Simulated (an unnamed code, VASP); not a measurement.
# Two plane-wave programs on Al2Fe

```
Al Fe
1.0
     0.00000    3.45695    3.45695
     3.45695    0.00000    3.45695
     3.45695    3.45695    0.00000
Al Fe
4 2
Direct
  0.62500 0.62500 0.62500
  0.12500 0.62500 0.62500
  0.62500 0.62500 0.12500
  0.62500 0.12500 0.62500
  0.00000 0.00000 0.00000
  0.25000 0.25000 0.25000
```

Alike in both runs: task single point; functional PBE; k mesh 4 × 4 × 4; occupations gaussian, width 0.1 eV; collinear spin.

|  | VASP | unnamed code |
| --- | --- | --- |
| version | VASP 6.6.1 | unnamed code |
| potentials or method | VASP PAW PBE potentials, release 64 (Al, Fe) | scalar-relativistic, plane waves, PAW |
| plane-wave cutoff (eV) | 520 | 420 |
| valence electrons in the cell | 28 | 44 |

The unnamed code gave:

| Quantity | Value |
| --- | --- |
| gap on the k mesh at the Fermi level (eV) | none |
| pressure (GPa) | 5.1 |
| net moment per atom (μB) | 0.60 |
| size of the moment on the site where the two differ most (μB) | 2.05 |

**Question.** Which values does VASP return?

**Answer.** gap on the k mesh at the Fermi level (eV): none; pressure (GPa): 5.2; net moment per atom (μB): 0.60; size of the moment on the site where the two differ most (μB): 2.02.

Site moments also hang on the region over which each program counts them. A gap of «none» marks a metal or a gap that the smearing closes. VASP's potentials hold 28 valence electrons a cell and the unnamed code's 44, so a difference there can come from the potentials and not from the codes.

The k mesh is coarse, so the values compare programs but aren't converged.

Cost of the runs:

|  | VASP | unnamed code |
| --- | --- | --- |
| wall time | not given | 4 s |
| run on | 1 core | 1 thread |
| processor | Intel Xeon Platinum 8559C (Emerald Rapids) | Arm Neoverse V2 |
| launch command | `mpirun -np 1 vasp_std > vasp.out` | `dft run input.yaml --threads 1 --pin off --max-ram 2560MiB --backend cpu --events-out ev --progress --plain --runs-dir out` |

Each run was timed once on a host shared with other jobs, which can slow it. A time includes anything else that the run computed. The unnamed code was a development build. These times show the scale of the cost.
